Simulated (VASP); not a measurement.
Here is a VASP 6.6.1 calculation.

Contents of INCAR:

```
  PREC = Accurate
  ENCUT = 520
  EDIFF = 1E-6
  ISMEAR = -1
  SIGMA = 0.01
  LREAL = F
  LASPH = T
  NELM = 120
  ALGO = Normal
  ISIF = 2
  LWAVE = F
  LCHARG = F
  GGA = PE
  NBANDS = 104
  GGA_COMPAT = F
```

The input KPOINTS:

```
Automatic mesh
0
Gamma
  1 1 1
  0.25 0.25 0.25
```

Contents of POSCAR:

```
Hf7GeO15
1.0
    0.0000000000      5.0697034800      5.1017273300
    5.2943205200      0.0000000000      5.1017273300
    5.2943205200      5.0697034800      0.0000000000
Hf Ge O
7 1 15
Direct
    0.2383615166      0.0025306206      0.0266867264
    0.2614187429      0.4726236231      1.0011821223
    0.7937074180      0.9720368912      0.5057336689
    0.2262899498      0.0177822868      0.5052502704
    0.7193361482      0.5138101164     -0.0040400733
    0.2453681484      0.4884827138      0.4776828179
    0.7425316048      1.0064654354      0.9975131601
    0.7033243377      0.4953635977      0.5017080718
    0.0155116799      0.3533259467      0.0515936255
    0.5781819611      0.8276056352      0.3680023708
    0.3876244844      0.4746438643      0.6728627850
    0.9110649478      0.9895666173      0.1623798841
    0.1514005202      0.3580643790      0.3479929868
    0.6217509418      0.8645868238      0.8719736971
    0.3470977972      0.6503518254      0.1198435159
    0.8645152387      0.1262109748      0.6198441582
    0.1414336776      0.8544417723      0.4037725679
    0.6258678996      0.3528035733      0.9171720496
    0.3842686225      0.1133873351      0.1059273051
    0.8940083491      0.6011062477      0.6467145020
    0.2483855504      0.1309775309      0.7041721325
    0.0680226500      0.7884598151      0.8694250762
    0.5909235581      0.2896091928      0.3553351371
```

Potentials or basis: VASP PAW PBE potentials, release 64 (Hf_pv, Ge_d, O).

Run with:

```bash
$ cat potpaw_PBE.64/Hf_pv/POTCAR potpaw_PBE.64/Ge_d/POTCAR potpaw_PBE.64/O/POTCAR > POTCAR
$ mpirun -np 1 vasp_std > vasp.out
```

Task: What does it give for the pressure?

Result: 0.7 GPa.

Task: Predict the largest force.

Result: 1.540 eV/Å.

Task: What does it give for the band gap on the k mesh?

Result: 2.23 eV.

Stress tensor (GPa, compression positive):
```
-4.54 -0.44  3.57
-0.44  3.48  2.04
 3.57  2.04  3.24
```

Caveat: spin-orbit coupling is left out, which moves the levels of the heavy elements.

Cost: the PBE single point behind this (23 atoms in its input) needed 3.9 min (wall time) on one MPI rank of Intel Xeon (Emerald Rapids). The host was shared with other jobs.
